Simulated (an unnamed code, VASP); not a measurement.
Given: the input of a run of VASP 6.6.1 on CO2.

The input INCAR:

```
SYSTEM = CO2
PREC = Accurate
ENCUT = 600
EDIFF = 1E-6
ISMEAR = -1
SIGMA = 0.05
LREAL = .False.
LASPH = .True.
NELM = 80
ALGO = Normal
ISIF = 3
LWAVE = .False.
LCHARG = .False.
GGA = CA
IBRION = 2
NSW = 60
EDIFFG = -0.01
```

The input KPOINTS:

```
regular mesh
0
Gamma
  9 9 9
  0 0 0
```

Contents of POSCAR:

```
CO2
1.0
   -1.9747270000      1.9747270000      3.0140580000
    1.9747270000     -1.9747270000      3.0140580000
    1.9747270000      1.9747270000     -3.0140580000
O C
4 2
Direct
    0.8750000000      0.9597980000      0.5847980000
    0.3750000000      0.2902020000      0.4152020000
    0.0402020000      0.6250000000      0.9152020000
    0.7097980000      0.1250000000      0.0847980000
    0.0000000000      0.0000000000      0.0000000000
    0.7500000000      0.2500000000      0.5000000000
```

Potentials or basis: VASP PAW LDA potentials, release 64 (O, C).

Launch:

```console
$ cat potpaw_LDA.64/O/POTCAR potpaw_LDA.64/C/POTCAR > POTCAR
$ mpirun -np 1 vasp_std > vasp.out
```

Q: Set up the same calculation for the unnamed code. Potentials there: unnamed-code PAW.

A: As run (the cutoff follows the program's own potentials):

File input.yaml:

```yaml
crystal:
  lattice:
    - [-1.974727, 1.974727, 3.014058]
    - [1.974727, -1.974727, 3.014058]
    - [1.974727, 1.974727, -3.014058]
  atoms:
    - { symbol: O, position: [0.875, 0.959798, 0.584798] }
    - { symbol: O, position: [0.375, 0.290202, 0.415202] }
    - { symbol: O, position: [0.040202, 0.625, 0.915202] }
    - { symbol: O, position: [0.709798, 0.125, 0.084798] }
    - { symbol: C, position: [0.0, 0.0, 0.0] }
    - { symbol: C, position: [0.75, 0.25, 0.5] }
hamiltonian:
  xc: lda
  pseudopotentials: { kind: paw }
kpoints:
  mp_grid: { grid: [9, 9, 9] }
scf:
  occupations: { method: fermi_dirac, width: 0.05 }
output:
  forces: true
  stress: true
relax:
  f_tol: 0.01
  max_steps: 40
  cell: { stress_tol: 0.05 }
```

Potentials or basis: unnamed-code PAW.

Launch:

```sh
$ dft run input.yaml --threads 2 --pin off --max-ram 5632MiB --backend cpu --events-out ev --progress --plain --runs-dir out
```

Both were run:

|  | VASP | unnamed code | unnamed code less VASP |
| --- | --- | --- | --- |
| relaxed volume (Å³/atom) | 7.37 | 7.35 | -0.020 |
| relaxed length of the cell vector where the two differ most in proportion (Å) | 4.026 | 4.021 | -0.0047 |

LDA's correlation is that of Perdew and Zunger in VASP and of Perdew and Wang (1992) in the unnamed code.

Noted on the unnamed code's run: Pulay correction over one GPa; odd divisions of the mesh miss points on the zone boundary, where band edges often lie, so the gap on the mesh can be too wide; the plane-wave basis is chosen anew once the cell has moved, so the energies of steps on either side of that aren't comparable.

How long it took:

|  | VASP | unnamed code |
| --- | --- | --- |
| wall time | not given | 23 s |
| run on | 1 core | 2 threads |
| processor | AMD EPYC 9R45 (Zen 5) | Intel Xeon Platinum 8375C (Ice Lake) |
| launch command | `mpirun -np 1 vasp_std > vasp.out` | `dft run input.yaml --threads 2 --pin off --max-ram 5632MiB --backend cpu --events-out ev --progress --plain --runs-dir out` |

Each run was timed once on a host shared with other jobs, which can slow it. The unnamed code's time covers its whole relaxation, of 10 steps. The unnamed code was a development build.
